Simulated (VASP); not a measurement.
# Tm3BF (Pm-3m) in VASP: notebook, part 2 of 2

VASP 6.6.1.

### Step 3. Single point, PBE

This run uses another cell than the first one, of 18.72 Å³/atom.

INCAR reads:

```
SYSTEM = Tm3BF
ALGO = Normal
EDIFF = 1E-6
ENCUT = 600
GGA = PE
GGA_COMPAT = .FALSE.
ISIF = 2
ISMEAR = 0
LASPH = .TRUE.
LCHARG = .TRUE.
LELF = .TRUE.
LMAXMIX = 6
LREAL = .FALSE.
LVHAR = .TRUE.
LWAVE = .FALSE.
NBANDS = 48
NELM = 200
PREC = Accurate
SIGMA = 0.1
```

KPOINTS reads:

```
k-points
0
G
  4 4 4
  0 0 0
```

POSCAR reads:

```
Tm3BF
1.0
    4.5407645971      0.0000000000      0.0000000000
    0.0000000000      4.5407645971      0.0000000000
    0.0000000000      0.0000000000      4.5407645971
Tm B F
3 1 1
Direct
    0.5000000000      0.0000000000      0.0000000000
    0.0000000000      0.5000000000      0.0000000000
    0.0000000000      0.0000000000      0.5000000000
    0.5000000000      0.5000000000      0.5000000000
    0.0000000000      0.0000000000      0.0000000000
```

Potentials or basis: VASP PAW PBE potentials, release 64 (Tm, B, F).

Launch:

```console
$ cat potpaw_PBE.64/Tm/POTCAR potpaw_PBE.64/B/POTCAR potpaw_PBE.64/F/POTCAR > POTCAR
$ mpirun -np 1 vasp_std > vasp.out
```

OUTCAR:

```text
SYSTEM = Tm3BF
   EDIFF = 1E-6
   ENCUT = 600
   GGA = PE
   ISIF = 2
   ISMEAR = 0
   LASPH = .TRUE.
   LREAL = .FALSE.
   NELM = 200
   PREC = Accurate

 ion  position               nearest neighbor table
   1  0.500  0.000  0.000-   5 2.27   5 2.27   2 3.21   3 3.21   2 3.21   2 3.21   3 3.21   3 3.21
                             3 3.21   2 3.21
   2  0.000  0.500  0.000-   5 2.27   5 2.27   1 3.21   3 3.21   1 3.21   3 3.21   3 3.21   3 3.21
                             1 3.21   1 3.21
   3  0.000  0.000  0.500-   5 2.27   5 2.27   1 3.21   1 3.21   2 3.21   2 3.21   2 3.21   2 3.21
                             1 3.21   1 3.21
   4  0.500  0.500  0.500-
   5  0.000  0.000  0.000-   1 2.27   2 2.27   3 2.27   3 2.27   2 2.27   1 2.27

  LATTYP: Found a simple cubic cell.
 ALAT       =     4.5407645971

  Lattice vectors:

 A1 = (   4.5407645971,   0.0000000000,   0.0000000000)
 A2 = (   0.0000000000,   4.5407645971,   0.0000000000)
 A3 = (   0.0000000000,   0.0000000000,   4.5407645971)

Analysis of symmetry for initial positions (statically):
[... 164 lines left out ...]
 E-fermi :   3.3009     XC(G=0): -11.0433

 val. band max:        3.2883978583   @ k =   0.2500   0.2500   0.2500
 cond. band min:       3.3041658726   @ k =   0.5000   0.5000   0.0000
 fundamental gap:      0.0157680143
 Fermi energy:         3.3009482007

 k-point     1 :       0.0000    0.0000    0.0000
  band No.  band energies     occupation
      1     -46.6256      2.00000
      2     -46.4753      2.00000
      3     -46.4753      2.00000
      4     -25.5642      2.00000
      5     -20.7980      2.00000
      6     -20.7980      2.00000
[... 499 lines left out ...]
     47       6.1846      0.00000
     48       7.3193      0.00000

------------------------ aborting loop because EDIFF is reached ----------------------------------------

  FORCE on cell =-STRESS in cart. coord.  units (eV):
  Direction    XX          YY          ZZ          XY          YZ          ZX
  --------------------------------------------------------------------------------------
  -------------------------------------------------------------------------------------
  Total       -2.2781092     -2.2781092     -2.2781092     -0.0000000     -0.0000000      0.0000000
  in kB      -38.9850555    -38.9850555    -38.9850555     -0.0000000     -0.0000000      0.0000000
  external PRESSURE =     -38.9850555 kB  Pullay stress =       0.0000000 kB

 VOLUME and BASIS-vectors are now :
 -----------------------------------------------------------------------------
  energy-cutoff  :      600.00
  volume of cell :       93.62
      direct lattice vectors                 reciprocal lattice vectors
     4.540764597  0.000000000  0.000000000     0.220227228  0.000000000  0.000000000
     0.000000000  4.540764597  0.000000000     0.000000000  0.220227228  0.000000000
     0.000000000  0.000000000  4.540764597     0.000000000  0.000000000  0.220227228

 POSITION                                       TOTAL-FORCE (eV/Angst)
 -----------------------------------------------------------------------------------
      2.27038      0.00000      0.00000         0.000000      0.000000      0.000000
      0.00000      2.27038      0.00000         0.000000      0.000000      0.000000
      0.00000      0.00000      2.27038         0.000000      0.000000      0.000000
      2.27038      2.27038      2.27038         0.000000      0.000000      0.000000
      0.00000      0.00000      0.00000         0.000000      0.000000      0.000000
 -----------------------------------------------------------------------------------
    total drift:                                0.000000      0.000000     -0.000000

  FREE ENERGIE OF THE ION-ELECTRON SYSTEM (eV)
  ---------------------------------------------------
  free  energy   TOTEN  =       -22.0309387748 eV

  energy  without entropy=      -21.7938220812  energy(sigma->0) =      -21.91238043
```

Run time: 91 s. Hardware: 1 thread of Intel Xeon 6975P-C (Granite Rapids), shared host; peak memory 0.24 GiB.

What came out:

```
Free energy            : -22.0309 eV
Pressure               : -3.9 GPa
Band gap on the k mesh : zero (an odd number of electrons rules out a gap without spin polarisation)
```

Caveat: the cell stands under tension; spin-orbit coupling is left out, which moves the levels of the heavy elements; an odd number of electrons without spin polarisation forces a metal; a magnetic or distorted state may lie lower; the run has no spin polarisation; semilocal functionals describe open f shells poorly, which spoils levels, moments and volumes. Spin polarisation is off, so any magnetic state and its effect on volume and gap are missing.

### Step 4. Relaxation of cell and atoms, PBE

INCAR reads:

```
  PREC = Accurate
  ENCUT = 600
  EDIFF = 1E-7
  ISMEAR = 0
  SIGMA = 0.1
  LREAL = F
  LASPH = T
  NELM = 200
  ALGO = Normal
  ISIF = 3
  LWAVE = F
  LCHARG = F
  GGA = PE
  IBRION = 2
  NSW = 90
  EDIFFG = -0.04
  GGA_COMPAT = F
  NELMIN = 4
  LMAXMIX = 6
```

KPOINTS reads:

```
Automatic mesh
0
Gamma
  4 4 4
```

POSCAR, as its differences from that of step 3:

```diff
@@ -2,5 +2,5 @@
 1.0
-    4.5407645971      0.0000000000      0.0000000000
-    0.0000000000      4.5407645971      0.0000000000
-    0.0000000000      0.0000000000      4.5407645971
+    4.4603889400      0.0000000000      0.0000000000
+    0.0000000000      4.4603889400      0.0000000000
+    0.0000000000      0.0000000000      4.4603889400
 Tm B F
```

Launch:

```console
$ cat potpaw_PBE.64/Tm/POTCAR potpaw_PBE.64/B/POTCAR potpaw_PBE.64/F/POTCAR > POTCAR
$ mpirun -np 1 vasp_std > vasp.out
```

It took 5.3 min on 1 thread of Intel Xeon 6975P-C (Granite Rapids), shared host; peak memory 0.25 GiB.

Results (log left out):

* Free energy: -22.1077 eV
* Relaxed volume: 20.17 Å³/atom
* Relaxed cell: a = 4.655 Å, b = 4.655 Å, c = 4.655 Å, α = 90.00°, β = 90.00°, γ = 90.00°
* Space group after relaxing (to 0.1 Å): Pm-3m (No. 221)
* Energy gained by relaxing: 53.1 meV/atom
* Ionic steps: 2
* Pressure after relaxing: -0.2 GPa
* Band gap on the k mesh: zero (an odd number of electrons rules out a gap without spin polarisation)

The path:
| step | energy change (eV) | largest force (eV/Å) | pressure (GPa) | volume (Å³) |
| --- | --- | --- | --- | --- |
| 1 | 0.0000 | 0.0000 | 8.17 | 88.74 |
| 2 | -0.2653 | 0.0000 | -0.20 | 100.87 |

Final structure:
```
Tm B F
1.0
     4.65508    0.00000    0.00000
     0.00000    4.65508    0.00000
     0.00000    0.00000    4.65508
Tm B F
3 1 1
Cartesian
  2.3275 0.0000 0.0000
  0.0000 2.3275 0.0000
  0.0000 0.0000 2.3275
  2.3275 2.3275 2.3275
  0.0000 0.0000 0.0000
```

Levels at points of the mesh, in eV from the Fermi level:
```csv
k point,band 38,band 39,band 40,band 41,band 42,band 43
"(0.00, 0.00, 0.00)",-0.09,-0.09,-0.09,-0.06,-0.06,-0.06
"(0.50, 0.00, 0.00)",-0.07,-0.07,0.03,0.03,0.54,1.59
"(0.50, 0.50, 0.00)",-0.10,-0.08,-0.06,0.01,1.62,2.05
"(0.50, 0.50, 0.50)",-0.03,0.00,0.00,0.00,0.08,0.08
```

Caveat: spin-orbit coupling is left out, which moves the levels of the heavy elements; an odd number of electrons without spin polarisation forces a metal; a magnetic or distorted state may lie lower; the run has no spin polarisation; semilocal functionals describe open f shells poorly, which spoils levels, moments and volumes. Spin polarisation is off, so any magnetic state and its effect on volume and gap are missing.

### Step 5. Summary

```tsv
task	cell	gap on the mesh (eV)	pressure (GPa)
single point	a = 4.460 Å, 5 atoms	none	8.2
single point	a = 4.541 Å, 5 atoms	none	-3.9
relaxation of cell and atoms	relaxed from a = 4.460 Å, 5 atoms	none	-0.2
```

Alike in all rows: level PBE; potentials or basis VASP PAW PBE potentials, release 64 (Tm, B, F); no spin polarisation; k mesh 4 × 4 × 4; cutoff (eV) 600; smearing gaussian 0.1 eV.

Caveats: spin-orbit coupling is left out, which moves the levels of the heavy elements; an odd number of electrons without spin polarisation forces a metal; a magnetic or distorted state may lie lower; the run has no spin polarisation; semilocal functionals describe open f shells poorly, which spoils levels, moments and volumes; the cell stands under pressure (at least some runs); the cell stands under tension (at least some runs).

Absolute energies hang on the potentials; compare differences alone.
